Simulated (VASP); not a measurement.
Set up this calculation in VASP 6.6.1, as the native input.

| Quantity | Value |
| --- | --- |
| Task | relaxation of the atoms |
| Functional | PBE |
| Potentials or basis | VASP PAW PBE potentials, release 64 (Cu) |
| Cutoff | 520 eV |
| k mesh | 15 × 15 × 1 |
| Occupations | fermi-dirac, width 0.1 eV |
| Spin | no spin polarisation |
| Dipole correction | yes |
| Further INCAR settings | ALGO = Normal; EDIFF = 1e-06; IBRION = 2; EDIFFG = -0.01; NSW = 32 |

The structure of Cu lies in POSCAR:

```
Cu
1.0
    2.5665139635      0.0000000000      0.0000000000
   -1.2832569818      2.2226662916      0.0000000000
    0.0000000000      0.0000000000     24.3822000000
Cu
5
Direct
    0.8333333333      0.1666666667      0.3289492305
    0.1666666667      0.8333333333      0.4141867610
    0.5000000000      0.5000000000      0.4999999962
    0.8333333333      0.1666666667      0.5858132363
    0.1666666667      0.8333333333      0.6710507761
```

The input as run:

INCAR

```
SYSTEM = Cu
PREC     = Accurate       ! precision mode
ENCUT    = 520            ! plane-wave cutoff, eV
EDIFF    = 1E-6           ! SCF threshold, eV
ISMEAR   = -1             ! smearing method
SIGMA    = 0.1            ! smearing width, eV
LREAL    = .False.        ! projectors in reciprocal space
LASPH    = .True.         ! aspherical terms in the spheres
NELM     = 60             ! most SCF steps
ALGO     = Normal         ! electronic algorithm
ISIF     = 2              ! what is computed and relaxed
LWAVE    = .False.        ! write WAVECAR
LCHARG   = .False.        ! write CHGCAR
LDIPOL   = .True.       
IDIPOL   = 3            
DIPOL    = 0.5 0.5 0.500
GGA      = PE             ! functional
IBRION   = 2              ! ionic algorithm
NSW      = 32             ! ionic steps
EDIFFG   = -0.01          ! ionic threshold
```

KPOINTS

```
Automatic mesh
0
Gamma
  15 15 1
  0 0 0
```

Potentials or basis: VASP PAW PBE potentials, release 64 (Cu).

The run is started by

```bash
$ cat potpaw_PBE.64/Cu/POTCAR > POTCAR
$ mpirun -np 1 vasp_std > vasp.out
```

It gave:

The energy gained by relaxing is 0.0 meV/atom. The ionic steps are 7 and the band gap on the k mesh is zero (an odd number of electrons rules out a gap without spin polarisation).

It took 10 min on 1 thread of Intel Xeon 8481C, with other jobs on the host, peak memory 0.32 GiB.
